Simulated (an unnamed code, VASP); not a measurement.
**LiNbO3 in VASP and in the unnamed code**

```
Li Nb O
1.0
     2.73911    1.58143    4.18007
    -2.73911    1.58143    4.18007
     0.00000   -3.16285    4.18007
Li Nb O
2 2 6
Direct
  0.25000 0.25000 0.25000
  0.75000 0.75000 0.75000
  0.00000 0.00000 0.00000
  0.50000 0.50000 0.50000
  0.10162 0.39838 0.75000
  0.75000 0.10162 0.39838
  0.39838 0.75000 0.10162
  0.89838 0.60162 0.25000
  0.25000 0.89838 0.60162
  0.60162 0.25000 0.89838
```

Alike in both runs: task single point; functional PBE; k mesh 6 × 6 × 6; occupations gaussian, width 0.05 eV; no spin polarisation.

|  | VASP | unnamed code |
| --- | --- | --- |
| version | VASP 6.6.1 | unnamed code |
| potentials or method | VASP PAW PBE potentials, release 64 (Li_sv, Nb_sv, O) | scalar-relativistic, plane waves, PAW |
| plane-wave cutoff (eV) | 520 | 520 |
| valence electrons in the cell | 68 | 68 |

The unnamed code gave:

* gap on the k mesh at the Fermi level (eV): 1.51
* least direct gap on the mesh (eV): 1.51
* rms of the force components (eV/Å): 0.721

Problem. Which values does VASP return?

Solution. gap on the k mesh at the Fermi level (eV): 1.49; least direct gap on the mesh (eV): 1.49; rms of the force components (eV/Å): 0.730.

Atom by atom the forces differ by 0.009 eV/Å (rms over components). The functional is the same, so the differences come from potentials, cutoffs and numerics.

Noted on VASP's run: the cutoff is under 1.25 times that of the potentials, so the pressure is a little rough.

Time and hardware:

- unnamed code: 12 s of wall time on 2 threads of an Arm Neoverse N1, started by `dft run input.yaml --threads 2 --pin off --max-ram 4096MiB --backend cpu --events-out ev --progress --plain --runs-dir out`.

Each time is that of a single run on a shared host, so it is rough. A time includes anything else that the run computed. The unnamed code was a development build.
